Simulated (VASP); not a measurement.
# GeW: single point with PBEsol-based global hybrid with 25 % exact exchange

The system is GeW.

```
Ge W
1.0
     0.00000    2.53226    2.53226
     2.53226    0.00000    2.53226
     2.53226    2.53226    0.00000
Ge W
1 1
Direct
  0.50000 0.50000 0.50000
  0.00000 0.00000 0.00000
```

| Item | Value |
| --- | --- |
| Program | VASP 6.6.1 |
| Task | single point |
| Functional | PBEsol-based global hybrid with 25 % exact exchange |
| Potentials or basis | VASP PAW PBE potentials, release 64 (Ge_d, W_sv) |
| Cutoff | 500 eV |
| k mesh | 5 × 5 × 5 |
| Occupations | fermi-dirac, width 0.05 eV |
| Spin | no spin polarisation |

* Pressure: 0.3 GPa
* Band gap on the k mesh: zero (bands 14 and 15 overlap by 2.41 eV)

Levels at points of the mesh, in eV from the Fermi level:
```
           k point  band 11  band 12  band 13  band 14  band 15  band 16  band 17  band 18
(0.00, 0.00, 0.00)    -2.85    -2.85    -2.85    -1.91    -1.91     2.85     2.85     2.85
```

Run time: 5 min on 8 MPI ranks on Intel(R) Xeon(R) Platinum 8259CL CPU @ 2.50GHz (Skylake/Cascade Lake), on a shared host, peak memory 0.16 GiB a rank.

Caveat: the k points lie up to 0.43 Å⁻¹ apart, too coarse for converged energies and pressures of a metal; the PAW data sets were made with another functional, which shifts forces and pressure a little; spin-orbit coupling is left out, which moves the levels of the heavy elements.
